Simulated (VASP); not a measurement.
# YbI3 (Fm-3m) in VASP: a series of runs

YbI3 is run at these levels: PBE; tasks: single point.

Everything below comes from runs of VASP 6.6.1. Logs are shortened: lines on timing, memory, paths and dates and some standing lists are left out, and cuts for length are marked.

## Step 1: The cell of the first run

The structure is cubic, space group Fm-3m (No. 225). The conventional cell has a = 8.051 Å, b = 8.051 Å, c = 8.051 Å, α = 90.00°, β = 90.00°, γ = 90.00°. Within 4.6 Å of Yb (site symmetry m-3m) lie 14 I at 3.49 to 4.03 Å. Within 4.6 Å of I (site symmetry m-3m) lie 8 I at 3.49 Å and 6 Yb at 4.03 Å. I (site symmetry -43m) has 4 Yb at 3.49 Å and 10 I at 3.49 to 4.03 Å within 4.6 Å.

## Step 2: Single point, PBE, collinear spin (32.61 Å³/atom)

INCAR

```
ALGO     = Normal         # electronic algorithm
EDIFF    = 1E-6           # SCF threshold, eV
ENCUT    = 520            # plane-wave cutoff, eV
GGA      = PE             # functional
ISIF     = 2              # what is computed and relaxed
ISMEAR   = 0              # smearing method
ISPIN    = 2              # spin polarisation
LASPH    = True           # aspherical terms in the spheres
LCHARG   = False          # write CHGCAR
LMAXMIX  = 6              # l up to which the mixer works
LORBIT   = 11             # projections on sites
LREAL    = False          # projectors in reciprocal space
LWAVE    = False          # write WAVECAR
MAGMOM   = 0.05 0 0 0     # initial moments
NBANDS   = 34             # bands
NELM     = 150            # most SCF steps
PREC     = Accurate       # precision mode
SIGMA    = 0.05           # smearing width, eV
```

KPOINTS

```
k-points
0
Gamma
  8 8 8
```

POSCAR

```
YbI3
1.0
    0.0000000000      4.0254604727      4.0254604727
    4.0254604727      0.0000000000      4.0254604727
    4.0254604727      4.0254604727      0.0000000000
Yb I
1 3
Direct
    0.0000000000      0.0000000000      0.0000000000
    0.5000000000      0.5000000000      0.5000000000
    0.2500000000      0.2500000000      0.2500000000
    0.7500000000      0.7500000000      0.7500000000
```

Potentials or basis: VASP PAW PBE potentials, release 64 (Yb, I).

Command:

```console
$ cat potpaw_PBE.64/Yb/POTCAR potpaw_PBE.64/I/POTCAR > POTCAR
$ mpirun -np 1 vasp_std > vasp.out
```

OUTCAR:

```text
EDIFF = 1E-6
   ENCUT = 520
   GGA = PE
   ISIF = 2
   ISMEAR = 0
   ISPIN = 2
   LASPH = True
   LORBIT = 11
   LREAL = False
   NELM = 150
   PREC = Accurate

 ion  position               nearest neighbor table
   1  0.000  0.000  0.000-   4 3.49   3 3.49   4 3.49   4 3.49   3 3.49   3 3.49   4 3.49   3 3.49

   2  0.500  0.500  0.500-   3 3.49   4 3.49   3 3.49   3 3.49   4 3.49   4 3.49   4 3.49   3 3.49

   3  0.250  0.250  0.250-   1 3.49   2 3.49   1 3.49   1 3.49   2 3.49   2 3.49   2 3.49   1 3.49

   4  0.750  0.750  0.750-   2 3.49   1 3.49   2 3.49   2 3.49   1 3.49   1 3.49   2 3.49   1 3.49

  LATTYP: Found a face centered cubic cell.
 ALAT       =     8.0509209454

  Lattice vectors:

 A1 = (   0.0000000000,   4.0254604727,   4.0254604727)
 A2 = (   4.0254604727,   0.0000000000,   4.0254604727)
 A3 = (   4.0254604727,   4.0254604727,   0.0000000000)

Analysis of symmetry for initial positions (statically):
=====================================================================
 Subroutine PRICEL returns:
 Original cell was already a primitive cell.

 Routine SETGRP: Setting up the symmetry group for a
 face centered cubic supercell.

 Subroutine GETGRP returns: Found 48 space group operations
 (whereof 48 operations were pure point group operations)
 out of a pool of 48 trial point group operations.

The static configuration has the point symmetry O_h .

Analysis of symmetry for dynamics (positions and initial velocities):
=====================================================================
 Subroutine PRICEL returns:
 Original cell was already a primitive cell.

 Routine SETGRP: Setting up the symmetry group for a
 face centered cubic supercell.

 Subroutine GETGRP returns: Found 48 space group operations
 (whereof 48 operations were pure point group operations)
 out of a pool of 48 trial point group operations.

The dynamic configuration has the point symmetry O_h .

Analysis of structural, dynamic, and magnetic symmetry:
=====================================================================
 Subroutine PRICEL returns:
 Original cell was already a primitive cell.

 Routine SETGRP: Setting up the symmetry group for a
 face centered cubic supercell.

 Subroutine GETGRP returns: Found 48 space group operations
 (whereof 48 operations were pure point group operations)
 out of a pool of 48 trial point group operations.

The overall configuration has the point symmetry O_h .

 Subroutine INISYM returns: Found 48 space group operations
 (whereof 48 operations are pure point group operations),
 and found     1 'primitive' translations
[... 129 lines left out ...]
   LRPA    =     F    only Hartree local field effects (RPA)
 spin polarized calculation
 Gauss-broadening in eV      SIGMA  =   0.05
  energy-cutoff  :      520.00
  volume of cell :      130.46
 maximum number of plane-waves:      3539
   NGX = 21   NGY = 21   NGZ = 21

 number of electron      44.9999986 magnetization       0.0395120

 Free energy of the ion-electron system (eV)
  ---------------------------------------------------
  ext. energy  EPLUGINS =         0.00000000
  ---------------------------------------------------
  free energy    TOTEN  =       -10.79196455 eV

  energy without entropy =      -10.78481651  energy(sigma->0) =      -10.78839053

 E-fermi :   4.5586     XC(G=0):  -9.4638

 val. band max:        4.5511064841   @ k =   0.5000   0.3750   0.0000
 cond. band min:       4.5623992255   @ k =   0.5000   0.3750   0.0000
 fundamental gap:      0.0112927414
 Fermi energy:         4.5585622276

 spin component 1

 k-point     1 :       0.0000    0.0000    0.0000
  band No.  band energies     occupation
      1     -47.2038      1.00000
      2     -19.4998      1.00000
      3     -19.4998      1.00000
      4     -19.4998      1.00000
      5      -8.8431      1.00000
      6      -7.2578      1.00000
[... 877 lines left out ...]
     33      12.3171      0.00000
     34      12.3379      0.00000

 [... further k-points ...]

 spin component 2

 k-point     1 :       0.0000    0.0000    0.0000
  band No.  band energies     occupation
      1     -47.1922      1.00000
      2     -19.4920      1.00000
      3     -19.4920      1.00000
      4     -19.4920      1.00000
      5      -8.8404      1.00000
      6      -7.2557      1.00000
[... 877 lines left out ...]
     33      12.3188      0.00000
     34      12.3396      0.00000

 [... further k-points ...]

------------------------ aborting loop because EDIFF is reached ----------------------------------------

  FORCE on cell =-STRESS in cart. coord.  units (eV):
  Direction    XX          YY          ZZ          XY          YZ          ZX
  --------------------------------------------------------------------------------------
  -------------------------------------------------------------------------------------
  Total        0.9485614      0.9485614      0.9485614      0.0000000      0.0000000      0.0000000
  in kB       11.6492871     11.6492871     11.6492871      0.0000000      0.0000000      0.0000000
  external PRESSURE =      11.6492871 kB  Pullay stress =       0.0000000 kB

 VOLUME and BASIS-vectors are now :
 -----------------------------------------------------------------------------
  energy-cutoff  :      520.00
  volume of cell :      130.46
      direct lattice vectors                 reciprocal lattice vectors
     0.000000000  4.025460473  4.025460473    -0.124209393  0.124209393  0.124209393
     4.025460473  0.000000000  4.025460473     0.124209393 -0.124209393  0.124209393
     4.025460473  4.025460473  0.000000000     0.124209393  0.124209393 -0.124209393

 POSITION                                       TOTAL-FORCE (eV/Angst)
 -----------------------------------------------------------------------------------
      0.00000      0.00000      0.00000        -0.000000     -0.000000     -0.000000
      4.02546      4.02546      4.02546        -0.000000     -0.000000     -0.000000
      2.01273      2.01273      2.01273        -0.000000      0.000000      0.000000
      6.03819      6.03819      6.03819         0.000000     -0.000000      0.000000
 -----------------------------------------------------------------------------------
    total drift:                               -0.000000      0.000000      0.000000

  FREE ENERGIE OF THE ION-ELECTRON SYSTEM (eV)
  ---------------------------------------------------
  free  energy   TOTEN  =       -10.7919645466 eV

  energy  without entropy=      -10.7848165114  energy(sigma->0) =      -10.78839053

 total charge

# of ion       s       p       d       f       tot
--------------------------------------------------
    1        2.090   5.948   0.208  13.622  21.869
    2        1.534   2.726   0.026   0.000   4.286
    3        1.523   2.736   0.029   0.000   4.288
    4        1.523   2.736   0.029   0.000   4.288
--------------------------------------------------
tot          6.670  14.147   0.291  13.622  34.730

 magnetization (x)

# of ion       s       p       d       f       tot
--------------------------------------------------
    1        0.000  -0.000   0.000   0.024   0.024
    2        0.000   0.004   0.000   0.000   0.004
    3        0.000   0.002   0.000   0.000   0.002
    4        0.000   0.002   0.000   0.000   0.002
--------------------------------------------------
tot          0.000   0.008   0.000   0.024   0.033
```

OSZICAR:

```text
N       E                     dE             d eps       ncg     rms          rms(c)
DAV:   1     0.336060637623E+03    0.33606E+03   -0.15731E+04  5868   0.682E+03
DAV:   2     0.440505015314E+02   -0.29201E+03   -0.27184E+03  6114   0.889E+02
DAV:   3    -0.528759483265E+01   -0.49338E+02   -0.48014E+02  5916   0.160E+02
[... 38 lines left out ...]
DAV:  42    -0.107918885145E+02   -0.20936E-04   -0.92205E-06  3184   0.135E-01    0.112E-01
DAV:  43    -0.107919079661E+02   -0.19452E-04   -0.11082E-05  4090   0.149E-01    0.951E-02
DAV:  44    -0.107919518038E+02   -0.43838E-04   -0.12161E-04  5892   0.513E-01    0.416E-02
DAV:  45    -0.107919581050E+02   -0.63012E-05   -0.13192E-05  5994   0.619E-02    0.425E-02
DAV:  46    -0.107919641983E+02   -0.60934E-05   -0.45134E-06  3270   0.766E-02    0.491E-02
DAV:  47    -0.107919645466E+02   -0.34829E-06   -0.89761E-07  2434   0.219E-02
   1 F= -.10791965E+02 E0= -.10788391E+02  d E =-.714804E-02  mag=     0.0303
```

stdout:

```text
POSCAR found type information on POSCAR YbI
 POSCAR found :  2 types and       4 ions
 scaLAPACK will be used
 LDA part: xc-table for (Slater+PW92), standard interpolation
 POSCAR, INCAR and KPOINTS ok, starting setup
 FFT: planning ... GRIDC
 FFT: planning ... GRID_SOFT
 FFT: planning ... GRID
 WAVECAR not read
 entering main loop
```

Run time: 6.6 min. Hardware: 1 thread of Intel Xeon 6975P-C (Granite Rapids), shared host; peak memory 0.48 GiB.

What came out:

```
Free energy                                           : -10.7920 eV
Pressure                                              : 1.2 GPa
Net moment                                            : 0.04 μB per cell
Site moments                                          : Yb +0.02; I +0.00 μB
Valence electrons inside the program's atomic spheres : Yb 21.87; I 4.29
```

Levels at points of the mesh, in eV from the Fermi level:
Spin up:
| k point | band 20 | band 21 | band 22 | band 23 | band 24 | band 25 | band 26 | band 27 |
| --- | --- | --- | --- | --- | --- | --- | --- | --- |
| (0.00, 0.00, 0.00) | -0.28 | -0.22 | -0.22 | -0.22 | 2.04 | 2.33 | 2.33 | 5.42 |
| (0.50, 0.00, 0.00) | -0.27 | -0.26 | -0.26 | -0.17 | 3.32 | 4.25 | 4.29 | 4.29 |
| (0.50, 0.50, 0.00) | -0.26 | -0.19 | 0.16 | 0.16 | 2.10 | 3.36 | 3.57 | 4.17 |
Spin down:
| k point | band 20 | band 21 | band 22 | band 23 | band 24 | band 25 | band 26 | band 27 |
| --- | --- | --- | --- | --- | --- | --- | --- | --- |
| (0.00, 0.00, 0.00) | -0.27 | -0.20 | -0.20 | -0.20 | 2.04 | 2.33 | 2.33 | 5.42 |
| (0.50, 0.00, 0.00) | -0.24 | -0.24 | -0.24 | -0.16 | 3.33 | 4.25 | 4.29 | 4.29 |
| (0.50, 0.50, 0.00) | -0.24 | -0.15 | 0.16 | 0.16 | 2.10 | 3.37 | 3.57 | 4.17 |

Caveat: spin-orbit coupling is left out, which moves the levels of the heavy elements.

## Step 3: Single point, PBE, collinear spin (33.13 Å³/atom)

This run uses another cell than the first one, of 33.13 Å³/atom.

INCAR

```
SYSTEM = YbI3
  ALGO = Normal
  EDIFF = 1E-6
  ENCUT = 520
  GGA = PE
  ISIF = 2
  ISMEAR = 0
  ISPIN = 2
  LASPH = .True.
  LCHARG = .False.
  LMAXMIX = 6
  LORBIT = 11
  LREAL = .False.
  LWAVE = .False.
  MAGMOM = 0.05 0 0 0
  NBANDS = 34
  NELM = 150
  PREC = Accurate
  SIGMA = 0.05
```

KPOINTS

```
k-points
0
Gamma
  8 8 8
  0 0 0
```

POSCAR

```
YbI3
1.0
    0.0000000000      4.0466474970      4.0466474970
    4.0466474970      0.0000000000      4.0466474970
    4.0466474970      4.0466474970      0.0000000000
Yb I
1 3
Direct
    0.0000000000      0.0000000000      0.0000000000
    0.5000000000      0.5000000000      0.5000000000
    0.2500000000      0.2500000000      0.2500000000
    0.7500000000      0.7500000000      0.7500000000
```

Potentials or basis: VASP PAW PBE potentials, release 64 (Yb, I).

Command:

```console
$ cat potpaw_PBE.64/Yb/POTCAR potpaw_PBE.64/I/POTCAR > POTCAR
$ mpirun -np 1 vasp_std > vasp.out
```

Wall time 7.7 min (1 thread of Intel Xeon 6975P-C (Granite Rapids), shared host); peak memory 0.55 GiB.

The run converged. Its results:

```
Free energy                                           : -10.8095 eV
Pressure                                              : 0.6 GPa
Net moment                                            : 0.07 μB per cell
Site moments                                          : Yb +0.05; I +0.01, +0.00 (each value once) μB
Valence electrons inside the program's atomic spheres : Yb 21.86; I 4.28
```

Levels at points of the mesh, in eV from the Fermi level:
Spin up:
```
           k point  band 20  band 21  band 22  band 23  band 24  band 25  band 26  band 27
(0.00, 0.00, 0.00)    -0.29    -0.23    -0.23    -0.23     1.98     2.38     2.38     5.38
(0.50, 0.00, 0.00)    -0.28    -0.27    -0.27    -0.17     3.29     4.21     4.27     4.27
(0.50, 0.50, 0.00)    -0.27    -0.21     0.15     0.15     2.11     3.39     3.57     4.17
```
Spin down:
```tsv
k point	band 21	band 22	band 23	band 24	band 25	band 26
(0.00, 0.00, 0.00)	-0.19	-0.19	-0.19	1.98	2.39	2.39
(0.50, 0.00, 0.00)	-0.23	-0.22	-0.16	3.30	4.21	4.28
(0.50, 0.50, 0.00)	-0.14	0.16	0.16	2.11	3.39	3.57
```

Caveat: spin-orbit coupling is left out, which moves the levels of the heavy elements.
